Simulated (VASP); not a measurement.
Set up this calculation in VASP 6.6.1, as the native input.

| Quantity | Value |
| --- | --- |
| Task | single point |
| Functional | PBEsol |
| Potentials or basis | VASP PAW PBE potentials, release 64 (Al, Co) |
| Cutoff | 520 eV |
| k mesh | 22 × 22 × 22 |
| Occupations | gaussian, width 0.15 eV |
| Spin | no spin polarisation |
| Dipole correction | no |
| Further INCAR settings | ALGO = Fast; EDIFF = 1e-07; NBANDS = 13 |

The structure of AlCo lies in POSCAR:

```
AlCo
1.0
    2.9637148128      0.0000000000      0.0000000000
    0.0000000000      2.9637148128      0.0000000000
    0.0000000000      0.0000000000      2.6814562592
Al Co
1 1
Direct
    0.0000000000      0.0000000000      0.0000000000
    0.5000000000      0.5000000000      0.5000000000
```

This cell differs from its parent crystal: strain +0.050 along x and y, -0.050 along z.

One way to write it, as run:

INCAR

```
PREC = Accurate
ENCUT = 520
EDIFF = 1E-7
ISMEAR = 0
SIGMA = 0.15
LREAL = False
LASPH = True
NELM = 100
ALGO = Fast
ISIF = 2
LWAVE = False
LCHARG = False
GGA = PS
NBANDS = 13
```

KPOINTS

```
regular mesh
0
Gamma
  22 22 22
```

Potentials or basis: VASP PAW PBE potentials, release 64 (Al, Co).

Launch:

```bash
$ cat potpaw_PBE.64/Al/POTCAR potpaw_PBE.64/Co/POTCAR > POTCAR
$ mpirun -np 1 vasp_std > vasp.out
```

It gave:

```
Pressure               : -6.7 GPa
Band gap on the k mesh : zero (bands 6 and 7 overlap by 2.74 eV)
```

Caveat: the cell differs from its parent crystal (strain +0.050 along x and y, -0.050 along z); the cell stands under tension; the PAW data sets were made with another functional, which shifts forces and pressure a little; the run has no spin polarisation.

It took 4.9 min on 1 thread of Intel Xeon 8259CL, with other jobs on the host, peak memory 0.4 GiB.
